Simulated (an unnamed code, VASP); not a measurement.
# Ga2O3 in VASP and in the unnamed code

```xyz
10
Lattice="2.5290 1.4601 4.5413 -2.5290 1.4601 4.5413 0.0000 -2.9202 4.5413" Properties=species:S:1:pos:R:3 pbc="T T T"
Ga    0.0000    0.0000   11.6600
Ga    0.0000    0.0000    8.7760
Ga    0.0000    0.0000    1.9640
Ga    0.0000    0.0000    4.8480
O    -0.9959   -1.4601    5.6767
O     1.7625   -0.1325    5.6767
O    -0.7665    1.5926    5.6767
O     0.9959    1.4601    7.9473
O    -1.7625    0.1325    7.9473
O     0.7665   -1.5926    7.9473
```

Alike in both runs: functional PBE; k mesh 9 × 9 × 9; occupations gaussian, width 0.02 eV; no spin polarisation.

The unnamed code relaxed the structure, and its values are those at the end. VASP's run is a single point on that final structure, the one shown.

|  | VASP | unnamed code |
| --- | --- | --- |
| version | VASP 6.6.1 | unnamed code |
| potentials or method | VASP PAW PBE potentials, release 64 (Ga_d, O) | scalar-relativistic, plane waves, PAW |
| plane-wave cutoff (eV) | 520 | 420 |
| valence electrons in the cell | 88 | 88 |

The unnamed code gave:

| Item | Value |
| --- | --- |
| gap on the k mesh at the Fermi level (eV) | 2.42 |
| least direct gap on the mesh (eV) | 2.64 |
| pressure (GPa) | 0.0 |
| rms of the force components (eV/Å) | 0.000 |

Q: Estimate VASP's values.

A: gap on the k mesh at the Fermi level (eV): 2.40; least direct gap on the mesh (eV): 2.62; pressure (GPa): 0.9; rms of the force components (eV/Å): 0.004.

Cost of the runs:

|  | VASP | unnamed code |
| --- | --- | --- |
| wall time | not given | 4.8 s |
| run on | 4 cores (one MPI rank each) | 8 threads |
| processor | Intel Xeon Platinum 8559C (Emerald Rapids) | Intel Xeon 6975P-C (Granite Rapids) |
| launch command | `mpirun -np 4 vasp_std > vasp.out` | `dft run input.yaml --threads 8 --pin off --max-ram 24576MiB --backend cpu --events-out ev --progress --plain --runs-dir out` |

Each time is that of a single run on a shared host, so it is rough. The unnamed code's time covers its whole relaxation, of 2 steps. The unnamed code was a development build.
